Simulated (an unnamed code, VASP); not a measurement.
**Ir in VASP and in the unnamed code**

File INCAR:

```
PREC = Accurate
ENCUT = 560
EDIFF = 1E-6
ISMEAR = 0
SIGMA = 0.15
LREAL = F
LASPH = T
NELM = 120
ALGO = Normal
ISIF = 2
LWAVE = F
LCHARG = F
GGA = CA
NBANDS = 14
GGA_COMPAT = F
```

The input KPOINTS:

```
Automatic mesh
0
Gamma
  22 22 22
```

File POSCAR:

```
Ir
1.0
    0.0000000000      1.8894041476      2.0411233007
    1.8894041476      0.0000000000      2.0411233007
    1.8894041476      1.8894041476      0.0000000000
Ir
1
Direct
    0.0000000000      0.0000000000      0.0000000000
```

Input for the unnamed code:

```yaml
crystal:
  lattice:
    - [0.0, 1.8894041476, 2.0411233007]
    - [1.8894041476, 0.0, 2.0411233007]
    - [1.8894041476, 1.8894041476, 0.0]
  atoms:
    - { symbol: Ir, position: [0.0, 0.0, 0.0] }
basis:
  ecutwfc: 420
kpoints:
  mp_grid: { grid: [22, 22, 22] }
hamiltonian:
  xc: lda
  pseudopotentials: { kind: paw, paw: { folder: soft_1 } }
scf:
  occupations: { method: gaussian, width: 0.15 }
output:
  forces: true
  stress: true
  eigenvalues: true
```

Alike in both runs: task single point; functional LDA; k mesh 22 × 22 × 22; occupations gaussian, width 0.15 eV; no spin polarisation.

|  | VASP | unnamed code |
| --- | --- | --- |
| version | VASP 6.6.1 | unnamed code |
| potentials or method | VASP PAW LDA potentials, release 64 (Ir_sv_GW) | scalar-relativistic, plane waves, PAW |
| plane-wave cutoff (eV) | 560 | 420 |
| valence electrons in the cell | 17 | 17 |

VASP gave:

```
gap on the k mesh at the Fermi level (eV)                     : none
pressure (GPa)                                                : -17.4
traceless stress, the component that is largest in VASP (GPa) : -17.75
```

Problem. What did the unnamed code give for the same quantities?

Solution. gap on the k mesh at the Fermi level (eV): none; pressure (GPa): -16.9; traceless stress, the component that is largest in VASP (GPa): -17.78.

The unnamed code warns that its potentials were made for another functional, while VASP's fit it. LDA's correlation is that of Perdew and Zunger in VASP and of Perdew and Wang (1992) in the unnamed code. A gap of «none» marks a metal or a gap that the smearing closes.

Spin-orbit coupling is off throughout.

Run times:

- unnamed code: 8.3 s of wall time on 1 thread of an Intel Xeon Platinum 8223CL (Skylake/Cascade Lake), started by `dft run input.yaml --threads 1 --pin off --max-ram 2048MiB --backend cpu --events-out ev --progress --plain --runs-dir out`.

Each time is that of a single run on a host shared with other jobs, which can slow it. A time includes anything else that the run computed. The unnamed code was a development build.
